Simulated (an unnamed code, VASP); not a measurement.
## BeS5: VASP beside the unnamed code

Contents of INCAR:

```
SYSTEM = BeS5
  PREC = Accurate
  ENCUT = 600
  EDIFF = 1E-6
  ISMEAR = 0
  SIGMA = 0.1
  LREAL = .False.
  LASPH = .True.
  NELM = 60
  ALGO = Normal
  ISIF = 3
  LWAVE = .False.
  LCHARG = .False.
  GGA = PE
  IBRION = 2
  NSW = 90
  EDIFFG = -0.04
```

File KPOINTS:

```
regular mesh
0
Gamma
  4 4 6
  0 0 0
```

File POSCAR:

```
BeS5
1.0
    7.4488863501      0.0000000000      0.0000000000
    0.0000000000      7.4488863501      0.0000000000
    0.0000000000      0.0000000000      3.6977167944
Be S
1 5
Direct
    0.5000000000      0.5000000000      0.0000000000
    0.5000000000      0.5000000000      0.5000000000
    0.1429475788      0.1429475788      0.0000000000
    0.8570524212      0.8570524212      0.0000000000
    0.8570524212      0.1429475788      0.0000000000
    0.1429475788      0.8570524212      0.0000000000
```

Input for the unnamed code:

```yaml
crystal:
  lattice:
    - [7.4488863501, 0.0, 0.0]
    - [0.0, 7.4488863501, 0.0]
    - [0.0, 0.0, 3.6977167944]
  atoms:
    - { symbol: Be, position: [0.5, 0.5, 0.0] }
    - { symbol: S, position: [0.5, 0.5, 0.5] }
    - { symbol: S, position: [0.1429475788, 0.1429475788, 0.0] }
    - { symbol: S, position: [0.8570524212, 0.8570524212, 0.0] }
    - { symbol: S, position: [0.8570524212, 0.1429475788, 0.0] }
    - { symbol: S, position: [0.1429475788, 0.8570524212, 0.0] }
basis:
  ecutwfc: 420
kpoints:
  mp_grid: { grid: [4, 4, 6] }
hamiltonian:
  xc: pbe
scf:
  occupations: { method: gaussian, width: 0.1 }
  lower_state_search: "off"
output:
  forces: true
  stress: true
  eigenvalues: true
relax:
  adjacent_minimum: "off"
  f_tol: 0.04
  max_steps: 70
  cell: { stress_tol: 0.4 }
```

Alike in both runs: task relaxation of cell and atoms; functional PBE; k mesh 4 × 4 × 6; occupations gaussian, width 0.1 eV; no spin polarisation.

|  | VASP | unnamed code |
| --- | --- | --- |
| version | VASP 6.6.1 | unnamed code |
| potentials or method | VASP PAW PBE potentials, release 64 (Be, S) | scalar-relativistic, plane waves, PAW |
| plane-wave cutoff (eV) | 600 | 420 |
| valence electrons in the cell | 32 | 32 |

|  | VASP | unnamed code | unnamed code less VASP |
| --- | --- | --- | --- |
| gap on the k mesh at the Fermi level, each at its own relaxed structure (eV) | none | none | - |
| relaxed volume (Å³/atom) | 33.89 | 34.16 | +0.274 |
| relaxed length of the cell vector where the two differ most in proportion (Å) | 3.675 | 3.688 | +0.0137 |

A gap of «none» marks a metal or a gap that the smearing closes.

Time and hardware:

- unnamed code: 22 s of wall time on 1 thread of an Intel Xeon Platinum 8259CL (Skylake/Cascade Lake), started by `dft run input.yaml --threads 1 --pin off --max-ram 2560MiB --backend cpu --events-out ev --progress --plain --runs-dir out`.

Each run was timed once on a host shared with other jobs, which can slow it. The unnamed code's time covers its whole relaxation, of 3 steps. The unnamed code was a development build.
